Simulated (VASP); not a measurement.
# H7C2Cl in VASP: notebook

H7C2Cl is run at these levels: PBE; tasks: single point, relaxation of the atoms.

Program: VASP 6.6.1. These are calculated values, not measurements. Logs are shortened: lines on timing, memory, paths and dates and some standing lists are left out, and cuts for length are marked.

## Step 1: The cell of the first run

The cell holds a disordered packing, 40 atoms: a = 8.802 Å, b = 8.802 Å, c = 8.802 Å, α = 90.00°, β = 90.00°, γ = 90.00°.

## Step 2: Single point, PBE

File INCAR:

```
SYSTEM = H7C2Cl
PREC = Accurate
ENCUT = 520
EDIFF = 1E-7
ISMEAR = -1
SIGMA = 0.05
LREAL = Auto
LASPH = .TRUE.
NELM = 80
ALGO = Normal
ISIF = 2
LWAVE = .FALSE.
LCHARG = .TRUE.
GGA = PE
LELF = .TRUE.
LVHAR = .TRUE.
NBANDS = 70
```

File KPOINTS:

```
Automatic mesh
0
G
  1 1 1
  0 0 0
```

File POSCAR:

```
H7C2Cl
1.0
    8.8022720000      0.0000000000      0.0000000000
    0.0000000000      8.8022720000      0.0000000000
    0.0000000000      0.0000000000      8.8022720000
C H Cl
8 28 4
Direct
    0.5041183317      0.9470678806      0.1893507895
    0.5793620617      0.2366356082      0.8845879678
    0.1791717345      0.4731589605      0.8488700834
    0.4949228896      0.7105605651      0.6993961493
    1.0180076376      0.8165512535      0.5247109800
    0.3281476111      0.4990578893      0.3468382693
    0.1243273832      0.0177666720      0.9055123327
    0.0679051557      0.2025567398      0.3013436682
    0.6183608478      0.9334367136      0.2368707309
    0.5090291560      0.9299600678      0.0661436823
    0.4635877919      1.0624053190      0.2136718176
    0.4279590534      0.8626374498      0.2401925197
    0.6563931064      0.3343965731      0.8830091560
    0.5931105445      0.1764112605      0.9923031920
    0.6067797536      0.1599589002      0.7902316968
    0.4617819410      0.2763026284      0.8739466119
    0.2154693688      0.3546053326      0.8453782376
    0.0659884690      0.4817091835      0.7977167983
    0.2600033062      0.5421149949      0.7850108415
    0.1755051991      0.5124047717      0.9669697850
    0.4679988816      0.7890578597      0.6064339108
    0.4711458650      0.5940027684      0.6624376534
    0.4274075766      0.7380529965      0.8004374157
    0.6159496910      0.7194533922      0.7260952623
    0.9514141786      0.9206663157      0.5121633017
    1.1075677515      0.8333333334      0.6090585050
    1.0665227746      0.7824684844      0.4153793502
    0.2808701051      0.5916355016      0.2783071908
    0.2922614918      0.3911788163      0.2994181312
    0.2888793129      0.5076910158      0.4649336838
    0.1109319379      0.0644104402      1.0202562472
    0.0811201213     -0.0993233401      0.9013136526
    0.2444249987      0.0224155432      0.8707290927
    0.0947517940      0.2455625500      0.4151382781
    0.1422286178      0.1059931771      0.2746552928
    0.0817243626      0.2915570651      0.2155013741
    0.8952018383      0.6689079021      0.5894652785
    0.5302861601      0.5005507562      0.3381824096
    0.0108439047      0.1305831863      0.7782991244
   -0.1271471071      0.1469315719      0.2980140355
```

Potentials or basis: VASP PAW PBE potentials, release 64 (C, H, Cl).

Launch:

```bash
$ cat potpaw_PBE.64/C/POTCAR potpaw_PBE.64/H/POTCAR potpaw_PBE.64/Cl/POTCAR > POTCAR
$ mpirun -np 1 vasp_gam > vasp.out
```

OUTCAR:

```text
SYSTEM = H7C2Cl
   PREC = Accurate
   ENCUT = 520
   EDIFF = 1E-7
   ISMEAR = -1
   LREAL = Auto
   LASPH = .TRUE.
   NELM = 80
   ISIF = 2
   GGA = PE

 ion  position               nearest neighbor table
   1  0.504  0.947  0.189-   9 1.10  10 1.10  12 1.10  11 1.10
   2  0.579  0.237  0.885-  14 1.09  13 1.10  16 1.10  15 1.10
   3  0.179  0.473  0.849-  19 1.09  17 1.09  18 1.10  20 1.10
   4  0.495  0.711  0.699-  24 1.09  22 1.10  23 1.10  21 1.10
   5  0.018  0.817  0.525-  26 1.09  25 1.09  27 1.09  37 1.78
   6  0.328  0.499  0.347-  29 1.08  28 1.10  30 1.10  38 1.78
   7  0.124  0.018  0.906-  31 1.10  32 1.10  33 1.10  39 1.80
   8  0.068  0.203  0.301-  36 1.10  34 1.10  35 1.10  40 1.79
   9  0.618  0.933  0.237-   1 1.10
  10  0.509  0.930  0.066-   1 1.10
  11  0.464  0.062  0.214-   1 1.10
  12  0.428  0.863  0.240-   1 1.10
  13  0.656  0.334  0.883-   2 1.10
  14  0.593  0.176  0.992-   2 1.09
[... 24 lines left out ...]
  39  0.011  0.131  0.778-   7 1.80
  40  0.873  0.147  0.298-   8 1.79

  LATTYP: Found a simple cubic cell.
 ALAT       =     8.8022720000

  Lattice vectors:

 A1 = (   8.8022720000,   0.0000000000,   0.0000000000)
 A2 = (   0.0000000000,   8.8022720000,   0.0000000000)
 A3 = (   0.0000000000,   0.0000000000,   8.8022720000)

Analysis of symmetry for initial positions (statically):
=====================================================================
 Subroutine PRICEL returns:
 Original cell was already a primitive cell.

 Routine SETGRP: Setting up the symmetry group for a
 simple cubic supercell.

 Subroutine GETGRP returns: Found  1 space group operations
 (whereof  1 operations were pure point group operations)
 out of a pool of 48 trial point group operations.

The static configuration has the point symmetry C_1 .

Analysis of symmetry for dynamics (positions and initial velocities):
=====================================================================
 Subroutine PRICEL returns:
 Original cell was already a primitive cell.

 Routine SETGRP: Setting up the symmetry group for a
 simple cubic supercell.

 Subroutine GETGRP returns: Found  1 space group operations
 (whereof  1 operations were pure point group operations)
 out of a pool of 48 trial point group operations.

The dynamic configuration has the point symmetry C_1 .

 Subroutine INISYM returns: Found  1 space group operations
 (whereof  1 operations are pure point group operations),
 and found     1 'primitive' translations

[... 151 lines left out ...]
   NFREE  =      0    steps in history (QN), initial steepest desc. (CG)
   ISIF   =      2    stress and relaxation
   ISYM   =      2    0-nonsym 1-usesym 2-fastsym
   POTIM  = 0.5000    time-step for ionic-motion
   TEBEG  =    0.0;   TEEND  =   0.0 temperature during run
   PSTRESS=    0.0 pullay stress
   NELECT =      88.0000    total number of electrons
   NUPDOWN=      -1.0000    fix difference up-down
   EMIN   =  10.00;   EMAX   =-10.00  energy-range for DOS
   EFERMI =   0.00;   METHOD = LEGACY
   ISMEAR =    -1;   SIGMA  =   0.05  broadening in eV -4-tet -1-fermi 0-gaus
   EFERMI_NEDOS =   21; number of points for ismear=-14 and -15
   IALGO  =     38    algorithm
   IMIX   =      4    mixing-type and parameters
     AMIX     =   0.40;   BMIX     =  1.00
     AMIX_MAG =   1.60;   BMIX_MAG =  1.00
  volume/ion in A,a.u.               =      17.05       115.06
  Fermi-wavevector in a.u.,A,eV,Ry     =   0.827258  1.563291  9.311224  0.684356
  Thomas-Fermi vector in A             =   1.939431
   LORBIT       =      0    0 simple, 1 ext, 2 COOP (PROOUT), +10 PAW based schemes
   GGA     = PE    functional components
   LHFCALC =     F    Hartree Fock is set to
   AEXX    =    0.0000 exact exchange contribution
   IVDW    =     0    specifies the selected vdW correction
   LEPSILON=     F    determine dielectric tensor
   LRPA    =     F    only Hartree local field effects (RPA)
 non-spin polarized calculation
  energy-cutoff  :      520.00
  volume of cell :      682.00
 maximum number of plane-waves:      9163
 NGX is ok and might be reduce to    70

 number of electron      88.0000000 magnetization

 Free energy of the ion-electron system (eV)
  ---------------------------------------------------
  ext. energy  EPLUGINS =         0.00000000
  ---------------------------------------------------
  free energy    TOTEN  =      -185.77757037 eV

  energy without entropy =     -185.77757037  energy(sigma->0) =     -185.77757037

 E-fermi :  -3.1390     XC(G=0):  -5.3817

 val. band max:       -4.3641602480   @ k =   0.0000   0.0000   0.0000
 cond. band min:       0.9497207769   @ k =   0.0000   0.0000   0.0000
 fundamental gap:      5.3138810249
 Fermi energy:        -3.1389834521

 k-point     1 :       0.0000    0.0000    0.0000
  band No.  band energies     occupation
      1     -18.9901      2.00000
      2     -18.8415      2.00000
      3     -18.7981      2.00000
      4     -18.7455      2.00000
      5     -14.6075      2.00000
      6     -14.5545      2.00000
[... 48 lines left out ...]
     55       3.4167      0.00000
     56       3.5074      0.00000
 [bands above 56 left out]

------------------------ aborting loop because EDIFF is reached ----------------------------------------

  FORCE on cell =-STRESS in cart. coord.  units (eV):
  Direction    XX          YY          ZZ          XY          YZ          ZX
  --------------------------------------------------------------------------------------
  -------------------------------------------------------------------------------------
  Total        0.2455233      1.6177367      0.1463522      1.4087069      0.1658303     -0.0050306
  in kB        0.5767917      3.8004417      0.3438154      3.3093817      0.3895741     -0.0118180
  external PRESSURE =       1.5736829 kB  Pullay stress =       0.0000000 kB

 VOLUME and BASIS-vectors are now :
 -----------------------------------------------------------------------------
  energy-cutoff  :      520.00
  volume of cell :      682.00
      direct lattice vectors                 reciprocal lattice vectors
     8.802272000  0.000000000  0.000000000     0.113607032  0.000000000  0.000000000
     0.000000000  8.802272000  0.000000000     0.000000000  0.113607032  0.000000000
     0.000000000  0.000000000  8.802272000     0.000000000  0.000000000  0.113607032

 POSITION                                       TOTAL-FORCE (eV/Angst)
 -----------------------------------------------------------------------------------
      4.43739      8.33635      1.66672        -0.029530      0.012909     -0.005031
      5.09970      2.08293      7.78638         0.003316      0.005348     -0.030731
      1.57712      4.16487      7.47199        -0.110498      0.008720      0.014379
      4.35645      6.25455      6.15628        -0.006620      0.020434     -0.003913
      0.15851      7.18751      4.61865        -0.011613      0.008144     -0.015512
      2.88844      4.39284      3.05296         0.020605      0.017154      0.052724
[... 32 lines left out ...]
      0.09545      1.14943      6.85080         0.138799     -0.256930      0.154380
      7.68309      1.29333      2.62320         0.084716     -0.082787     -0.017361
 -----------------------------------------------------------------------------------
    total drift:                               -0.003466     -0.022086     -0.010953

  FREE ENERGIE OF THE ION-ELECTRON SYSTEM (eV)
  ---------------------------------------------------
  free  energy   TOTEN  =      -185.7775703685 eV

  energy  without entropy=     -185.7775703684  energy(sigma->0) =     -185.77757037
```

stdout:

```text
POSCAR found type information on POSCAR C H Cl
 POSCAR found :  3 types and      40 ions
 scaLAPACK will be used
 LDA part: xc-table for (Slater+PW92), standard interpolation
 POSCAR, INCAR and KPOINTS ok, starting setup
 FFT: planning ... GRIDC
 FFT: planning ... GRID_SOFT
 FFT: planning ... GRID
 WAVECAR not read
 entering main loop
```

It took 62 s on 1 thread of AMD EPYC 9R45 (Zen 5), shared host; peak memory 0.64 GiB.

Results:

| Property | Result |
| --- | --- |
| Free energy | -185.7776 eV |
| Pressure | 0.2 GPa |
| Largest force | 0.330 eV/Å |
| Band gap on the k mesh | 5.31 eV |

Forces in eV/Å, atoms in the order of the input:
```
C   -0.030  0.013 -0.005
C    0.003  0.005 -0.031
C   -0.110  0.009  0.014
C   -0.007  0.020 -0.004
C   -0.012  0.008 -0.016
C    0.021  0.017  0.053
C   -0.084 -0.018 -0.100
C   -0.030  0.075  0.024
H   -0.022 -0.038  0.014
H   -0.011 -0.016  0.010
H   -0.014 -0.049  0.001
H    0.017  0.011  0.026
H   -0.007  0.007 -0.045
H    0.032 -0.009  0.025
H    0.011  0.038  0.017
H    0.025  0.016 -0.013
H    0.026 -0.039  0.035
H    0.061  0.037  0.059
H    0.013  0.083 -0.006
H   -0.008  0.029  0.034
H   -0.003  0.012  0.030
H    0.019  0.053  0.038
H    0.010  0.011 -0.028
H    0.022  0.053  0.013
H    0.006 -0.039 -0.017
H    0.057 -0.032 -0.008
H    0.001 -0.011 -0.005
H    0.125  0.055  0.026
H   -0.135 -0.202 -0.102
H    0.152  0.064 -0.072
H   -0.016 -0.044 -0.116
H    0.090  0.124  0.018
H   -0.233  0.030 -0.012
H   -0.050  0.002 -0.055
H   -0.163 -0.024  0.033
H    0.031  0.005  0.056
Cl   0.016 -0.033 -0.069
Cl  -0.027  0.118  0.038
Cl   0.139 -0.257  0.154
Cl   0.085 -0.083 -0.017
```

Levels at points of the mesh, in eV from the valence-band top:
| k point | band 41 | band 42 | band 43 | band 44 | band 45 | band 46 | band 47 | band 48 |
| --- | --- | --- | --- | --- | --- | --- | --- | --- |
| (0.00, 0.00, 0.00) | -0.21 | -0.17 | -0.10 | 0.00 | 5.31 | 5.95 | 6.01 | 6.34 |

Caveat: the k points lie up to 0.71 Å⁻¹ apart.

## Step 3: Single point, PBE

File INCAR:

```
SYSTEM = H7C2Cl
PREC = Accurate
ENCUT = 520
EDIFF = 1E-6
ISMEAR = -1
SIGMA = 0.05
LREAL = Auto
LASPH = .True.
NELM = 100
ALGO = Normal
ISIF = 2
LWAVE = .False.
LCHARG = .True.
GGA = PE
LELF = .True.
LVHAR = .True.
NBANDS = 70
```

File KPOINTS:

```
Automatic mesh
0
Gamma
  1 1 1
  0 0 0
```

File POSCAR:

```
H7C2Cl
1.0
    8.8022720000      0.0000000000      0.0000000000
    0.0000000000      8.8022720000      0.0000000000
    0.0000000000      0.0000000000      8.8022720000
C H Cl
8 28 4
Direct
    0.5169460794      0.9641488016      0.2060945174
    0.5392130577      0.2273163111      0.8761828764
    0.1559938161      0.4813984389      0.8318420517
    0.5085391590      0.7040341403      0.7251877697
    1.0171351215      0.8204813485      0.5138105253
    0.3459788564      0.5024157399      0.3424343170
    0.1156405982      0.0118378528      0.8829538556
    0.0458290769      0.2396199527      0.3140211982
    0.6283036925      0.9237728623      0.1520630128
    0.4392729513      1.0131702360      0.1208438003
    0.5362251928      1.0544323102      0.2976958676
    0.4489409098      0.8634361674      0.2533891250
    0.6146026844      0.2850968477      0.7986574375
    0.5915290961      0.2505035064      0.9882334924
    0.5517666348      0.1034846458      0.8692187653
    0.4220274038      0.2376545510      0.8742174748
    0.1263196593      0.3670302395      0.8110065220
    0.0548267538      0.5398151750      0.8748536741
    0.1932001192      0.5352481723      0.7253468195
    0.2535140927      0.4927023387      0.9211939826
    0.4458053557      0.8041673786      0.6938663109
    0.5352481723      0.6614315031      0.6129667431
    0.4404317431      0.6213054993      0.7941585991
    0.6058663036      0.7330039335      0.7890690040
    0.9512544034      0.9127870622      0.4698786859
    1.0601581046      0.8712182491      0.6197604437
    1.0958193521      0.7756747349      0.4272306059
    0.2985479204      0.6204534466      0.3277562884
    0.3132486703      0.4372621069      0.2433235419
    0.3091928993      0.4610400587      0.4496339127
    0.1300118878      0.0859778021      0.9837914575
    0.0518956924     -0.0903289514      0.9142071502
    0.2207839067     -0.0266181277      0.8272977704
    0.0511004432      0.3103971338      0.4169150874
    0.1532558867      0.1567095404      0.3272336960
    0.0554629532      0.2980934922      0.2061626816
    0.8861121310      0.6655213563      0.5715456191
    0.5508123357      0.5007343559      0.3326186694
    0.0098042869      0.1277738293      0.7486930647
   -0.1278647149      0.1385210546      0.3162706174
```

Potentials or basis: VASP PAW PBE potentials, release 64 (C, H, Cl).

Launch:

```bash
$ cat potpaw_PBE.64/C/POTCAR potpaw_PBE.64/H/POTCAR potpaw_PBE.64/Cl/POTCAR > POTCAR
$ mpirun -np 1 vasp_gam > vasp.out
```

It took 62 s on 1 thread of AMD EPYC 9R45 (Zen 5), shared host; peak memory 0.64 GiB.

Results (log left out):

```
Free energy            : -184.6688 eV
Pressure               : -0.3 GPa
Largest force          : 3.346 eV/Å
Band gap on the k mesh : 5.05 eV
```

Forces in eV/Å, atoms in the order of the input:
```
C   -0.185 -0.471  0.618
C    2.604 -1.504  1.467
C    1.543  1.652  1.360
C   -1.342 -0.941 -0.087
C   -0.522 -0.785  0.774
C    0.503  1.511 -1.222
C   -0.186  0.394 -0.001
C    2.184 -1.668  0.957
H   -1.310  0.492  0.654
H    0.417  0.080 -0.092
H   -0.066 -1.112 -0.913
H    1.069  0.965 -0.227
H   -0.372  0.242 -0.854
H   -0.613  0.219  0.032
H    0.490 -0.149 -0.453
H   -2.067  1.227 -0.243
H   -0.099 -1.248 -0.125
H    0.030  0.135 -0.013
H   -0.065 -0.012  0.192
H   -1.364 -0.283 -1.247
H   -0.645  0.771  0.463
H    0.513 -0.731 -0.127
H    0.255  0.602 -0.679
H    1.245  0.399  0.477
H   -0.721  0.243 -0.709
H    0.611 -0.700 -0.331
H    0.031  0.125  0.566
H    0.642 -0.650  0.087
H   -0.469 -0.402  0.030
H   -0.255 -0.689  0.847
H    0.312 -0.456 -0.374
H   -0.328  0.135 -0.077
H    0.024  0.406  0.258
H   -0.167  0.272 -0.435
H   -2.006  1.165 -0.390
H    0.006  0.431 -0.101
Cl   0.709  0.800 -0.459
Cl  -0.370  0.197  0.207
Cl   0.053 -0.616  0.309
Cl  -0.090 -0.043 -0.139
```

Stress tensor (GPa, compression positive):
```
-0.46  0.12  0.24
 0.12 -0.05 -0.01
 0.24 -0.01 -0.46
```

Levels at points of the mesh, in eV from the valence-band top:
| k point | band 40 | band 41 | band 42 | band 43 | band 44 | band 45 | band 46 | band 47 | band 48 | band 49 |
| --- | --- | --- | --- | --- | --- | --- | --- | --- | --- | --- |
| (0.00, 0.00, 0.00) | -0.53 | -0.38 | -0.34 | -0.23 | 0.00 | 5.05 | 5.57 | 5.68 | 5.90 | 6.33 |

Caveat: the k points lie up to 0.71 Å⁻¹ apart.

## Step 4: Single point, PBE

File INCAR:

```
  ALGO = Normal
  EDIFF = 1E-7
  ENCUT = 520
  GGA = PE
  ISIF = 2
  ISMEAR = -1
  LASPH = T
  LCHARG = T
  LELF = T
  LREAL = Auto
  LVHAR = T
  LWAVE = F
  NBANDS = 70
  NELM = 100
  PREC = Accurate
  SIGMA = 0.05
```

File KPOINTS:

```
k-points
0
Gamma
  1 1 1
```

File POSCAR:

```
H7C2Cl
1.0
    8.8022720000      0.0000000000      0.0000000000
    0.0000000000      8.8022720000      0.0000000000
    0.0000000000      0.0000000000      8.8022720000
C H Cl
8 28 4
Direct
    0.5351232046      0.9576618400      0.2246124637
    0.5062102148      0.2197955255      0.8617661440
    0.1352832541      0.5212063431      0.8068030618
    0.5259096742      0.7275167139      0.7463413991
    0.9815079561      0.8208335303      0.5422236441
    0.3456493960      0.5089367836      0.3330503761
    0.1199349441     -0.0001931320      0.8635270530
    0.0393648367      0.2868691174      0.3367426046
    0.6479236270      0.9410184098      0.1736142669
    0.4813075533      1.0429807213      0.1592429773
    0.5198657801      0.9938911227      0.3364245049
    0.4617217009      0.8539954230      0.2333034017
    0.5416896910      0.2287932025      0.7388660564
    0.5696938245      0.3125443067      0.9230003345
    0.5310787942      0.1143000353      0.9152977777
    0.3824807959      0.2286341526      0.8789094452
    0.1561415053      0.3992719153      0.8401921686
    0.0084182811      0.5461658081      0.8181637650
    0.1345561691      0.5241942080      0.6837780064
    0.2104115846      0.6154092943      0.8555063965
    0.4925092067      0.7778559899      0.8522345140
    0.5457341014      0.8247188908      0.6695884881
    0.4400113971      0.6556829873      0.6855502761
    0.6232936224      0.6601931865      0.7686992631
    0.9775771528      0.8818405066      0.4354557551
    0.9226481527      0.8950530045      0.6175678279
    1.0897072938      0.7771516263      0.5864735832
    0.3253932621      0.6049574473      0.4084968063
    0.3137939841      0.5327374569      0.2189207514
    0.3112946294      0.3978404666      0.3862752707
    0.1264559877      0.0424890301      0.9774862672
    0.0611546655     -0.1112326454      0.8714113811
    0.2200000182     -0.0190064565      0.8057124342
    0.0028742579      0.3751304209      0.4201188057
    0.1426222684      0.2380748970      0.3840485729
    0.0302989955      0.3217123943      0.2226811441
    0.8761260729      0.6422319147      0.5210245718
    0.5608097546      0.5018022620      0.3320051914
    0.0102587150      0.1301709377      0.7503858095
   -0.1154247449      0.1517335524      0.3298125757
```

Launch:

```bash
$ cat potpaw_PBE.64/C/POTCAR potpaw_PBE.64/H/POTCAR potpaw_PBE.64/Cl/POTCAR > POTCAR
$ mpirun -np 1 vasp_gam > vasp.out
```

Wall time 70 s (1 thread of AMD EPYC 9R45 (Zen 5), shared host); peak memory 0.64 GiB.

The run converged. Its results:

```
Free energy            : -184.3697 eV
Pressure               : 0.3 GPa
Largest force          : 2.761 eV/Å
Band gap on the k mesh : 5.05 eV
```

Forces in eV/Å, atoms in the order of the input:
```
C   -0.724 -1.698 -0.860
C    0.222  1.537 -0.467
C   -1.249  0.269  0.282
C   -1.128  0.462 -1.432
C   -0.182 -1.538 -0.258
C    2.112 -0.710  1.630
C   -2.649 -0.512  0.343
C   -1.497 -0.047  1.953
H   -0.073 -0.260  0.758
H   -0.864  0.778 -0.970
H    1.007  0.956  2.042
H    0.624  0.207 -0.931
H   -0.473 -0.413  0.913
H   -0.659 -0.594 -0.248
H    0.798 -1.058  0.102
H    0.156  0.560 -0.348
H    0.119  1.199  0.102
H    1.190 -0.132  0.736
H    0.771  0.011 -0.631
H   -0.795 -1.319 -0.348
H   -0.791 -0.002  0.722
H    0.499 -0.295  0.036
H    0.267  0.385  0.850
H    1.156 -0.497 -0.146
H    0.578 -0.222 -0.535
H   -0.473  0.159  0.992
H    0.091  0.754 -0.282
H   -0.369  0.003  0.053
H   -0.486 -0.153 -0.868
H    0.070  1.014 -0.728
H    0.426  0.466  0.538
H   -0.139  0.347 -0.191
H    2.319 -0.093 -0.808
H    0.130 -0.172 -0.693
H    0.173 -0.449 -0.553
H    1.008  0.936 -1.189
Cl  -0.050  0.627 -0.123
Cl  -1.261 -0.076 -0.142
Cl   0.105 -0.090  0.335
Cl   0.042 -0.342  0.365
```

Stress tensor (GPa, compression positive):
```
-0.02 -0.70 -0.35
-0.70 -0.34  0.22
-0.35  0.22  1.25
```

Levels at points of the mesh, in eV from the valence-band top:
```csv
k point,band 42,band 43,band 44,band 45,band 46,band 47
"(0.00, 0.00, 0.00)",-0.26,-0.12,0.00,5.05,5.31,5.75
```

Caveat: the k points lie up to 0.71 Å⁻¹ apart.

[end of part 1 of 2]
